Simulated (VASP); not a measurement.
# TePdSe in VASP: notebook

The runs below take TePdSe through single point, with PBEsol.

Program: VASP 6.6.1. These are calculated values, not measurements. Logs are shortened: lines on timing, memory, paths and dates and some standing lists are left out, and cuts for length are marked.

### 1 The cell of the first run

The cell holds a slab with vacuum, 3 atoms: a = 3.843 Å, b = 3.843 Å, c = 30.368 Å, α = 90.00°, β = 90.00°, γ = 120.00°.

### 2 Single point, PBEsol

INCAR

```
SYSTEM = TePdSe
ALGO = Normal
DIPOL = 0.5 0.5 0.296
EDIFF = 1E-7
ENCUT = 520
GGA = PS
IDIPOL = 3
ISIF = 2
ISMEAR = 0
LASPH = .True.
LCHARG = .False.
LDIPOL = .True.
LREAL = .False.
LWAVE = .False.
NBANDS = 18
NELM = 60
PREC = Accurate
SIGMA = 0.01
```

KPOINTS

```
k-points
0
Gamma
  3 3 1
  0 0 0
```

POSCAR

```
TePdSe
1.0
    3.8429870196      0.0000000000      0.0000000000
   -1.9214935098      3.3281243854      0.0000000000
    0.0000000000      0.0000000000     30.3684122128
Pd Se Te
1 1 1
Direct
    0.0000000000      0.0000000000      0.2978295464
    0.3333333333      0.6666666667      0.3402734781
    0.6666666667      0.3333333333      0.2509786902
```

Potentials or basis: VASP PAW PBE potentials, release 64 (Pd, Se, Te).

The run is started by

```sh
> cat potpaw_PBE.64/Pd/POTCAR potpaw_PBE.64/Se/POTCAR potpaw_PBE.64/Te/POTCAR > POTCAR
> mpirun -np 1 vasp_std > vasp.out
```

OUTCAR:

```text
SYSTEM = TePdSe
   EDIFF = 1E-7
   ENCUT = 520
   GGA = PS
   ISIF = 2
   ISMEAR = 0
   LASPH = .True.
   LREAL = .False.
   NELM = 60
   PREC = Accurate

 ion  position               nearest neighbor table
   1  0.000  0.000  0.298-   2 2.57   2 2.57   2 2.57   3 2.64   3 2.64   3 2.64
   2  0.333  0.667  0.340-   1 2.57   1 2.57   1 2.57
   3  0.667  0.333  0.251-   1 2.64   1 2.64   1 2.64

  LATTYP: Found a hexagonal cell.
 ALAT       =     3.8429870196
 C/A-ratio  =     7.9022937257

  Lattice vectors:

 A1 = (   3.8429870196,   0.0000000000,   0.0000000000)
 A2 = (  -1.9214935098,   3.3281243854,   0.0000000000)
 A3 = (   0.0000000000,   0.0000000000,  30.3684122128)

Analysis of symmetry for initial positions (statically):
=====================================================================
 Subroutine PRICEL returns:
 Original cell was already a primitive cell.

 Routine SETGRP: Setting up the symmetry group for a
 hexagonal supercell.

 Subroutine GETGRP returns: Found  6 space group operations
 (whereof  6 operations were pure point group operations)
 out of a pool of 24 trial point group operations.

The static configuration has the point symmetry C_3v.

Analysis of symmetry for dynamics (positions and initial velocities):
=====================================================================
 Subroutine PRICEL returns:
 Original cell was already a primitive cell.

 Routine SETGRP: Setting up the symmetry group for a
 hexagonal supercell.

 Subroutine GETGRP returns: Found  6 space group operations
 (whereof  6 operations were pure point group operations)
 out of a pool of 24 trial point group operations.

The dynamic configuration has the point symmetry C_3v.

 Subroutine INISYM returns: Found  6 space group operations
 (whereof  6 operations are pure point group operations),
 and found     1 'primitive' translations

----------------------------------------------------------------------------------------

                                     Primitive cell

  volume of cell :     388.4101

  direct lattice vectors                    reciprocal lattice vectors
     3.842987020  0.000000000  0.000000000     0.260214254  0.150234770  0.000000000
    -1.921493510  3.328124385  0.000000000     0.000000000  0.300469539  0.000000000
     0.000000000  0.000000000 30.368412213     0.000000000  0.000000000  0.032928952

[... 66 lines left out ...]
   NSW    =      0    number of steps for IOM
   IBRION =     -1    ionic relax: 0-MD 1-quasi-New 2-CG
   NFREE  =      0    steps in history (QN), initial steepest desc. (CG)
   ISIF   =      2    stress and relaxation
   ISYM   =      2    0-nonsym 1-usesym 2-fastsym
   POTIM  = 0.5000    time-step for ionic-motion
   TEBEG  =    0.0;   TEEND  =   0.0 temperature during run
   PSTRESS=    0.0 pullay stress
   NELECT =      22.0000    total number of electrons
   NUPDOWN=      -1.0000    fix difference up-down
   EMIN   =  10.00;   EMAX   =-10.00  energy-range for DOS
   EFERMI =   0.00;   METHOD = LEGACY
   ISMEAR =     0;   SIGMA  =   0.01  broadening in eV -4-tet -1-fermi 0-gaus
   EFERMI_NEDOS =   21; number of points for ismear=-14 and -15
   IALGO  =     38    algorithm
   IMIX   =      4    mixing-type and parameters
     AMIX     =   0.40;   BMIX     =  1.00
     AMIX_MAG =   1.60;   BMIX_MAG =  1.00
  volume/ion in A,a.u.               =     129.47       873.71
  Fermi-wavevector in a.u.,A,eV,Ry     =   0.628713  1.188095  5.378106  0.395280
  Thomas-Fermi vector in A             =   1.690752
   LORBIT       =      0    0 simple, 1 ext, 2 COOP (PROOUT), +10 PAW based schemes
   GGA     = PS    functional components
   LHFCALC =     F    Hartree Fock is set to
   AEXX    =    0.0000 exact exchange contribution
   IVDW    =     0    specifies the selected vdW correction
   LEPSILON=     F    determine dielectric tensor
   LRPA    =     F    only Hartree local field effects (RPA)
 non-spin polarized calculation
 Gauss-broadening in eV      SIGMA  =   0.01
  energy-cutoff  :      520.00
  volume of cell :      388.41
 maximum number of plane-waves:     10515
 NGX is ok and might be reduce to    30
   NGX = 15   NGY = 15   NGZ =113

 number of electron      21.9999999 magnetization

 dipolmoment           0.000000      0.000000      0.055386 electrons x Angstroem

 Free energy of the ion-electron system (eV)
  ---------------------------------------------------
  ext. energy  EPLUGINS =         0.00000000
  ---------------------------------------------------
  free energy    TOTEN  =       -14.07606125 eV

  energy without entropy =      -14.07606125  energy(sigma->0) =      -14.07606125

 E-fermi :  -2.8053     XC(G=0):  -2.2635

 val. band max:       -2.8569581537   @ k =   0.0000   0.0000   0.0000
 cond. band min:      -2.4695537476   @ k =   0.3333   0.3333   0.0000
 fundamental gap:      0.3874044061
 Fermi energy:        -2.8053191976

 k-point     1 :       0.0000    0.0000    0.0000
  band No.  band energies     occupation
      1     -16.3305      2.00000
      2     -14.4910      2.00000
      3      -7.9340      2.00000
      4      -7.8547      2.00000
      5      -7.8547      2.00000
      6      -6.2121      2.00000
[... 40 lines left out ...]
      5      -7.5972      2.00000
      6      -6.6451      2.00000
[... 10 lines left out ...]
     17       5.1190      0.00000
     18       5.5137      0.00000

------------------------ aborting loop because EDIFF is reached ----------------------------------------

 vacuum level on the upper side and lower side of the slab       (xc-potential included)         0.378        -0.393

  FORCE on cell =-STRESS in cart. coord.  units (eV):
  Direction    XX          YY          ZZ          XY          YZ          ZX
  --------------------------------------------------------------------------------------
  -------------------------------------------------------------------------------------
  Total       -1.0700932     -1.0700932     -1.1926986      0.0000000      0.0000000      0.0000000
  in kB       -4.4140945     -4.4140945     -4.9198372      0.0000000      0.0000000      0.0000000
  external PRESSURE =      -4.5826754 kB  Pullay stress =       0.0000000 kB

 VOLUME and BASIS-vectors are now :
 -----------------------------------------------------------------------------
  energy-cutoff  :      520.00
  volume of cell :      388.41
      direct lattice vectors                 reciprocal lattice vectors
     3.842987020  0.000000000  0.000000000     0.260214254  0.150234770  0.000000000
    -1.921493510  3.328124385  0.000000000     0.000000000  0.300469539  0.000000000
     0.000000000  0.000000000 30.368412213     0.000000000  0.000000000  0.032928952

 POSITION                                       TOTAL-FORCE (eV/Angst)
 -----------------------------------------------------------------------------------
      0.00000      0.00000      9.04461         0.000000     -0.000000     -0.016949
     -0.00000      2.21875     10.33357         0.000000     -0.000000     -0.426982
      1.92149      1.10937      7.62182        -0.000000      0.000000      0.443931
 -----------------------------------------------------------------------------------
    total drift:                                0.000000      0.000000     -0.000436

  FREE ENERGIE OF THE ION-ELECTRON SYSTEM (eV)
  ---------------------------------------------------
  free  energy   TOTEN  =       -14.0760612525 eV

  energy  without entropy=      -14.0760612525  energy(sigma->0) =      -14.07606125

 vacuum level on the upper side and lower side of the slab         2.381         1.598
```

Run time: 86 s. Hardware: 1 thread of AMD EPYC 7R43 (Zen 3), shared host; peak memory 0.46 GiB.

Results:

```yaml
Free_energy: -14.0761 eV
Largest_force: 0.444 eV/Å
Band_gap_on_the_k_mesh: 0.39 eV, indirect (least direct gap 1.84 eV)
```

Forces in eV/Å, atoms in the order of the input:
```
Pd   0.000  0.000 -0.017
Se   0.000  0.000 -0.427
Te   0.000  0.000  0.444
```

Levels at points of the mesh, in eV from the valence-band top:
| k point | band 7 | band 8 | band 9 | band 10 | band 11 | band 12 | band 13 | band 14 | band 15 | band 16 |
| --- | --- | --- | --- | --- | --- | --- | --- | --- | --- | --- |
| (0.00, 0.00, 0.00) | -3.36 | -1.90 | -0.82 | 0.00 | 0.00 | 2.01 | 2.01 | 3.83 | 4.60 | 4.82 |

Caveat: the k points lie up to 0.63 Å⁻¹ apart; the PAW data sets were made with another functional, which shifts forces and pressure a little; spin-orbit coupling is left out, which moves the levels of the heavy elements.

### 3 Single point, PBEsol

INCAR

```
SYSTEM = TePdSe
  PREC = Accurate
  ENCUT = 520
  EDIFF = 1E-7
  ISMEAR = 0
  SIGMA = 0.01
  LREAL = .FALSE.
  LASPH = .TRUE.
  NELM = 80
  ALGO = Normal
  ISIF = 2
  LWAVE = .FALSE.
  LCHARG = .FALSE.
  LDIPOL = .TRUE.
  IDIPOL = 3
  DIPOL = 0.5 0.5 0.296
  GGA = PS
  NBANDS = 18
```

KPOINTS

```
Automatic mesh
0
G
  6 6 1
  0 0 0
```

POSCAR is that of step 2.

Potentials or basis: VASP PAW PBE potentials, release 64 (Pd, Se, Te).

The run is started by

```sh
> cat potpaw_PBE.64/Pd/POTCAR potpaw_PBE.64/Se/POTCAR potpaw_PBE.64/Te/POTCAR > POTCAR
> mpirun -np 1 vasp_std > vasp.out
```

Run time: 2.4 min. Hardware: 1 thread of AMD EPYC 7R43 (Zen 3), shared host; peak memory 0.49 GiB.

Results (log left out):

```yaml
Free_energy: -13.9413 eV
Largest_force: 0.365 eV/Å
Band_gap_on_the_k_mesh: 0.43 eV, indirect (least direct gap 1.00 eV)
```

Forces on the atoms (eV/Å):
```
Pd   0.000  0.000  0.028
Se   0.000  0.000 -0.365
Te   0.000  0.000  0.338
```

Levels at points of the mesh, in eV from the valence-band top:
```tsv
k point	band 9	band 10	band 11	band 12	band 13	band 14
(0.00, 0.00, 0.00)	-0.72	0.00	0.00	2.01	2.01	3.95
(0.50, 0.00, 0.00)	-2.48	-1.92	-1.62	1.27	1.69	4.15
```

Caveat: the PAW data sets were made with another functional, which shifts forces and pressure a little; spin-orbit coupling is left out, which moves the levels of the heavy elements.

[end of part 1 of 2]
